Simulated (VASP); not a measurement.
Input of a VASP 6.6.1 run:

INCAR

```
PREC = Accurate ; ENCUT = 520
EDIFF = 1E-6 ; ISMEAR = 0
SIGMA = 0.15 ; LREAL = F
LASPH = T ; NELM = 80
ALGO = Normal ; ISIF = 2
LWAVE = F ; LCHARG = F
NBANDS = 16
```

KPOINTS

```
regular mesh
0
Gamma
  18 18 10
```

POSCAR

```
Ir
1.0
    2.6241000000      0.0000000000      0.0000000000
   -1.3120500000      2.2725372621      0.0000000000
    0.0000000000      0.0000000000      4.0353000000
Ir
2
Direct
    0.6666666667      0.3333333333      0.7500000000
    0.3333333333      0.6666666667      0.2500000000
```

Potentials or basis: VASP PAW LDA potentials, release 64 (Ir).

Launch:

```sh
$ cat potpaw_LDA.64/Ir/POTCAR > POTCAR
$ mpirun -np 1 vasp_std > vasp.out
```

Problem. What does it give for the pressure?

Solution. 90.7 GPa.

Problem. Predict the band gap on the k mesh.

Solution. Zero (bands 9 and 10 overlap by 4.29 eV).

Stress tensor (GPa, compression positive):
```
 76.75   0.00   0.00
  0.00  76.75   0.00
  0.00   0.00 118.46
```

Caveat: the stress differs along the axes, from 77 to 118 GPa; spin-orbit coupling is left out, which moves the levels of the heavy elements.

The LDA single point behind this (2 atoms in its input) took 33 s on one MPI rank of Intel Xeon 8481C. The host was shared with other jobs.
